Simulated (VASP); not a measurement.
Here is a VASP 6.6.1 calculation.

File INCAR:

```
SYSTEM = H4CO
PREC     = Accurate       ! precision mode
ENCUT    = 520            ! plane-wave cutoff, eV
EDIFF    = 1E-6           ! SCF threshold, eV
ISMEAR   = 0              ! smearing method
SIGMA    = 0.005          ! smearing width, eV
LREAL    = .False.        ! projectors in reciprocal space
LASPH    = .True.         ! aspherical terms in the spheres
NELM     = 120            ! most SCF steps
ALGO     = Normal         ! electronic algorithm
ISIF     = 2              ! what is computed and relaxed
LWAVE    = .False.        ! write WAVECAR
LCHARG   = .False.        ! write CHGCAR
GGA      = PE             ! functional
NBANDS   = 16             ! bands
GGA_COMPAT= .False.      
NELMDL   = -8
```

File KPOINTS:

```
Automatic mesh
0
Gamma
  1 1 1
  0 0 0
```

The input POSCAR:

```
H4CO
1.0
   12.7722774153      0.0000000000      0.0000000000
    0.0000000000     13.2722774153      0.0000000000
    0.0000000000      0.0000000000     13.7722774153
O C H
1 1 4
Direct
    0.5855749400      0.4961883600      0.4806106600
    0.4751599300      0.4999257200      0.4959720400
    0.6188594100      0.5357746000      0.5310367600
    0.4522440900      0.4670959500      0.5664217500
    0.4392003700      0.4550372600      0.4380507000
    0.4441355500      0.5773431000      0.4913742300
```

Potentials or basis: VASP PAW PBE potentials, release 64 (O, C, H).

The run is started by

```bash
$ cat potpaw_PBE.64/O/POTCAR potpaw_PBE.64/C/POTCAR potpaw_PBE.64/H/POTCAR > POTCAR
$ mpirun -np 1 vasp_gam > vasp.out
```

(1) What does it give for the largest force?

(2) Estimate the gap between the frontier levels.

Results:

(1) 0.136 eV/Å.

(2) 5.57 eV.

Timing: the PBE single point behind this (6 atoms in its input) took 4.9 min on one MPI rank of Intel Xeon 8481C. The host was shared, so the time is rough.
